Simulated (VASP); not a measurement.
## WS: single point with PBEsol

The system is WS, a slab with vacuum.

```
W S
1.0
     3.14761    0.00000    0.00000
    -1.57380    2.72591    0.00000
     0.00000    0.00000   21.37046
W S
2 2
Direct
  0.66667 0.33333 0.36417
  0.33333 0.66667 0.63585
  0.33333 0.66667 0.43423
  0.00000 0.00000 0.56573
```

| Item | Value |
| --- | --- |
| Program | VASP 6.6.1 |
| Task | single point |
| Functional | PBEsol |
| Potentials or basis | VASP PAW PBE potentials, release 64 (W_sv, S) |
| Cutoff | 520 eV |
| k mesh | 9 × 9 × 1 |
| Occupations | gaussian, width 0.05 eV |
| Spin | no spin polarisation |
| Dipole correction | yes |
| Further INCAR settings | ALGO = Normal; EDIFF = 1e-06; NBANDS = 28 |

```
Largest force          : 0.018 eV/Å
Band gap on the k mesh : zero (bands 20 and 21 overlap by 0.20 eV)
```

Forces in eV/Å, atoms in the order of the input:
```
W    0.000  0.000 -0.018
W    0.000  0.000  0.018
S    0.000  0.000  0.006
S    0.000  0.000 -0.005
```

Levels at points of the mesh, in eV from the Fermi level:
| k point | band 17 | band 18 | band 19 | band 20 | band 21 | band 22 | band 23 | band 24 |
| --- | --- | --- | --- | --- | --- | --- | --- | --- |
| (0.00, 0.00, 0.00) | -1.35 | -0.95 | -0.91 | 0.11 | 0.11 | 0.15 | 0.15 | 0.59 |

Wall time 120 s on 1 thread of Intel(R) Xeon(R) Platinum 8259CL CPU @ 2.50GHz (Skylake/Cascade Lake), on a shared host, peak memory 0.3 GiB.

Caveat: the PAW data sets were made with another functional, which shifts forces and pressure a little; spin-orbit coupling is left out, which moves the levels of the heavy elements.
